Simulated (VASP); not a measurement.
A run of VASP 6.6.1 is set up as follows.

File INCAR:

```
  ALGO = Normal
  DIPOL = 0.5 0.5 0.380
  EDIFF = 1E-6
  ENCUT = 400
  GGA = PS
  GGA_COMPAT = False
  IDIPOL = 3
  ISIF = 2
  ISMEAR = 0
  IVDW = 12
  LASPH = True
  LCHARG = False
  LDIPOL = True
  LREAL = False
  LWAVE = False
  NBANDS = 20
  NELM = 120
  NELMDL = -8
  PREC = Accurate
  SIGMA = 0.04
```

File KPOINTS:

```
k-points
0
Gamma
  12 12 1
```

POSCAR

```
WS2
1.0
    3.1756134440      0.0000000000      0.0000000000
   -1.5878067220      2.7501619151      0.0000000000
    0.0000000000      0.0000000000     24.5400000000
S W
2 1
Direct
    0.6666666667      0.3333333333      0.3169536514
    0.6666666667      0.3333333333      0.4433412400
    0.3333333333      0.6666666667      0.3802740145
```

Potentials or basis: VASP PAW PBE potentials, release 64 (S, W_sv).

Launch:

```bash
$ cat potpaw_PBE.64/S/POTCAR potpaw_PBE.64/W_sv/POTCAR > POTCAR
$ mpirun -np 1 vasp_std > vasp.out
```

Q: What does it give for the band gap on the k mesh?

A: 1.77 eV (least direct gap 1.79 eV).

Q: Predict the largest force.

A: 0.131 eV/Å.

Q: Estimate the dispersion energy per atom.

A: -0.245 eV.

Forces on the atoms (eV/Å):
```
S    0.000  0.000 -0.028
S    0.000  0.000  0.131
W    0.000  0.000 -0.103
```

Caveat: the PAW data sets were made with another functional, which shifts forces and pressure a little; spin-orbit coupling is left out, which moves the levels of the heavy elements.

Timing: the PBEsol+D3(BJ) single point behind this (3 atoms in its input) took 79 s on one MPI rank of Intel Xeon Platinum 8375C (Ice Lake). The host was shared with other jobs.
